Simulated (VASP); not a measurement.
# CaO (Fm-3m) in VASP: single point with PBE

Aim: the single point of CaO with PBE.

Program: VASP 6.6.1. These are calculated values, not measurements. Logs are shortened: lines on timing, memory, paths and dates and some standing lists are left out, and cuts for length are marked.

### Step 1. The cell of the first run

Symmetry: Fm-3m, No. 225, cubic system. Conventional cell: a = 4.813 Å, b = 4.813 Å, c = 4.813 Å, α = 90.00°, β = 90.00°, γ = 90.00°. Ca (site symmetry m-3m) has 6 O at 2.41 Å within 3.2 Å. Within 3.2 Å of O (site symmetry m-3m) lie 6 Ca at 2.41 Å.

### Step 2. Single point, PBE

The input, INCAR:

```
ALGO = Normal
EDIFF = 1E-6
ENCUT = 600
GGA = PE
GGA_COMPAT = F
ISIF = 2
ISMEAR = 1
LASPH = T
LCHARG = F
LREAL = F
LWAVE = F
NBANDS = 15
NELM = 120
PREC = Accurate
SIGMA = 0.05
```

The input, KPOINTS:

```
k-points
0
Gamma
  8 8 8
```

The input, POSCAR:

```
CaO
1.0
    0.0000000000      2.4065000000      2.4065000000
    2.4065000000      0.0000000000      2.4065000000
    2.4065000000      2.4065000000      0.0000000000
Ca O
1 1
Direct
    0.0000000000      0.0000000000      0.0000000000
    0.5000000000      0.5000000000      0.5000000000
```

Potentials or basis: VASP PAW PBE potentials, release 64 (Ca_sv, O).

Launch:

```
cat potpaw_PBE.64/Ca_sv/POTCAR potpaw_PBE.64/O/POTCAR > POTCAR
mpirun -np 1 vasp_std > vasp.out
```

OUTCAR:

```text
EDIFF = 1E-6
   ENCUT = 600
   GGA = PE
   ISIF = 2
   ISMEAR = 1
   LASPH = T
   LREAL = F
   NELM = 120
   PREC = Accurate

 ion  position               nearest neighbor table
   1  0.000  0.000  0.000-   2 2.41   2 2.41   2 2.41   2 2.41   2 2.41   2 2.41
   2  0.500  0.500  0.500-   1 2.41   1 2.41   1 2.41   1 2.41   1 2.41   1 2.41

  LATTYP: Found a face centered cubic cell.
 ALAT       =     4.8130000000

  Lattice vectors:

 A1 = (   0.0000000000,   2.4065000000,   2.4065000000)
 A2 = (   2.4065000000,   0.0000000000,   2.4065000000)
 A3 = (   2.4065000000,   2.4065000000,   0.0000000000)

Analysis of symmetry for initial positions (statically):
=====================================================================
 Subroutine PRICEL returns:
 Original cell was already a primitive cell.

 Routine SETGRP: Setting up the symmetry group for a
 face centered cubic supercell.

 Subroutine GETGRP returns: Found 48 space group operations
 (whereof 48 operations were pure point group operations)
 out of a pool of 48 trial point group operations.

The static configuration has the point symmetry O_h .

Analysis of symmetry for dynamics (positions and initial velocities):
=====================================================================
 Subroutine PRICEL returns:
 Original cell was already a primitive cell.

 Routine SETGRP: Setting up the symmetry group for a
 face centered cubic supercell.

 Subroutine GETGRP returns: Found 48 space group operations
 (whereof 48 operations were pure point group operations)
 out of a pool of 48 trial point group operations.

The dynamic configuration has the point symmetry O_h .

 Subroutine INISYM returns: Found 48 space group operations
 (whereof 48 operations are pure point group operations),
 and found     1 'primitive' translations

----------------------------------------------------------------------------------------

                                     Primitive cell

  volume of cell :      27.8732

  direct lattice vectors                    reciprocal lattice vectors
     0.000000000  2.406500000  2.406500000    -0.207770621  0.207770621  0.207770621
     2.406500000  0.000000000  2.406500000     0.207770621 -0.207770621  0.207770621
     2.406500000  2.406500000  0.000000000     0.207770621  0.207770621 -0.207770621

  length of vectors
     3.403304938  3.403304938  3.403304938     0.359869272  0.359869272  0.359869272

  position of ions in fractional coordinates (direct lattice)
     0.000000000  0.000000000  0.000000000
     0.500000000  0.500000000  0.500000000
[... 88 lines left out ...]
   NELECT =      16.0000    total number of electrons
   NUPDOWN=      -1.0000    fix difference up-down
   EMIN   =  10.00;   EMAX   =-10.00  energy-range for DOS
   EFERMI =   0.00;   METHOD = LEGACY
   ISMEAR =     1;   SIGMA  =   0.05  broadening in eV -4-tet -1-fermi 0-gaus
   EFERMI_NEDOS =   21; number of points for ismear=-14 and -15
   IALGO  =     38    algorithm
   IMIX   =      4    mixing-type and parameters
     AMIX     =   0.40;   BMIX     =  1.00
     AMIX_MAG =   1.60;   BMIX_MAG =  1.00
  volume/ion in A,a.u.               =      13.94        94.05
  Fermi-wavevector in a.u.,A,eV,Ry     =   1.360564  2.571093 25.186211  1.851134
  Thomas-Fermi vector in A             =   2.487215
   LORBIT       =      0    0 simple, 1 ext, 2 COOP (PROOUT), +10 PAW based schemes
   GGA     = PE    functional components
   LHFCALC =     F    Hartree Fock is set to
   AEXX    =    0.0000 exact exchange contribution
   IVDW    =     0    specifies the selected vdW correction
   LEPSILON=     F    determine dielectric tensor
   LRPA    =     F    only Hartree local field effects (RPA)
 non-spin polarized calculation
 Methfessel and Paxton  Order N= 1 SIGMA  =   0.05
  energy-cutoff  :      600.00
  volume of cell :       27.87
 maximum number of plane-waves:       950
   NGX = 13   NGY = 13   NGZ = 13

 number of electron      15.9999998 magnetization

 Free energy of the ion-electron system (eV)
  ---------------------------------------------------
  ext. energy  EPLUGINS =         0.00000000
  ---------------------------------------------------
  free energy    TOTEN  =       -12.80503484 eV

  energy without entropy =      -12.80505198  energy(sigma->0) =      -12.80504055

 E-fermi :   2.3676     XC(G=0): -10.4552

 val. band max:        2.3255110873   @ k =   0.0000   0.0000   0.0000
 cond. band min:       5.9630127381   @ k =   0.5000   0.5000   0.0000
 fundamental gap:      3.6375016508
 Fermi energy:         2.3675819223

 k-point     1 :       0.0000    0.0000    0.0000
  band No.  band energies     occupation
      1     -35.3278      2.00000
      2     -16.0950      2.00000
      3     -16.0950      2.00000
      4     -16.0950      2.00000
      5     -13.1991      2.00000
      6       2.3255      1.99980
      7       2.3255      1.99980
      8       2.3255      1.99980
      9       7.0059      0.00000
     10       8.5413      0.00000
     11       8.5413      0.00000
     12       8.5413      0.00000
     13      10.0379      0.00000
     14      10.0379      0.00000
[... 401 lines left out ...]
      2     -16.9675      2.00000
      3     -16.3305      2.00000
      4     -16.2187      2.00000
      5     -12.2946      2.00000
      6       0.2813      2.00000
      7       1.2015      2.00000
      8       1.2752      2.00000
      9       9.0582      0.00000
     10       9.1382      0.00000
     11      11.0578      0.00000
     12      11.2329      0.00000
     13      12.5003      0.00000
     14      14.2042      0.00000
     15      16.1035      0.00000

 [... further k-points ...]

------------------------ aborting loop because EDIFF is reached ----------------------------------------

  FORCE on cell =-STRESS in cart. coord.  units (eV):
  Direction    XX          YY          ZZ          XY          YZ          ZX
  --------------------------------------------------------------------------------------
  -------------------------------------------------------------------------------------
  Total        0.2877257      0.2877257      0.2877257      0.0000000      0.0000000     -0.0000000
  in kB       16.5387086     16.5387086     16.5387086      0.0000000      0.0000000     -0.0000000
  external PRESSURE =      16.5387086 kB  Pullay stress =       0.0000000 kB

 VOLUME and BASIS-vectors are now :
 -----------------------------------------------------------------------------
  energy-cutoff  :      600.00
  volume of cell :       27.87
      direct lattice vectors                 reciprocal lattice vectors
     0.000000000  2.406500000  2.406500000    -0.207770621  0.207770621  0.207770621
     2.406500000  0.000000000  2.406500000     0.207770621 -0.207770621  0.207770621
     2.406500000  2.406500000  0.000000000     0.207770621  0.207770621 -0.207770621

 POSITION                                       TOTAL-FORCE (eV/Angst)
 -----------------------------------------------------------------------------------
      0.00000      0.00000      0.00000         0.000000     -0.000000      0.000000
      2.40650      2.40650      2.40650        -0.000000      0.000000     -0.000000
 -----------------------------------------------------------------------------------
    total drift:                                0.000000      0.000000      0.000000

  FREE ENERGIE OF THE ION-ELECTRON SYSTEM (eV)
  ---------------------------------------------------
  free  energy   TOTEN  =       -12.8050348401 eV

  energy  without entropy=      -12.8050519781  energy(sigma->0) =      -12.80504055
```

Wall time 14 s (1 thread of Intel Xeon 8481C, shared host); peak memory 0.16 GiB.

Results:

```yaml
Free_energy: -12.8050 eV
Pressure: 1.7 GPa
Band_gap_on_the_k_mesh: 3.64 eV (least direct gap 4.01 eV)
```

A k mesh can miss the band edges. A hybrid or GW would open this gap; PBE tends to underestimate it.
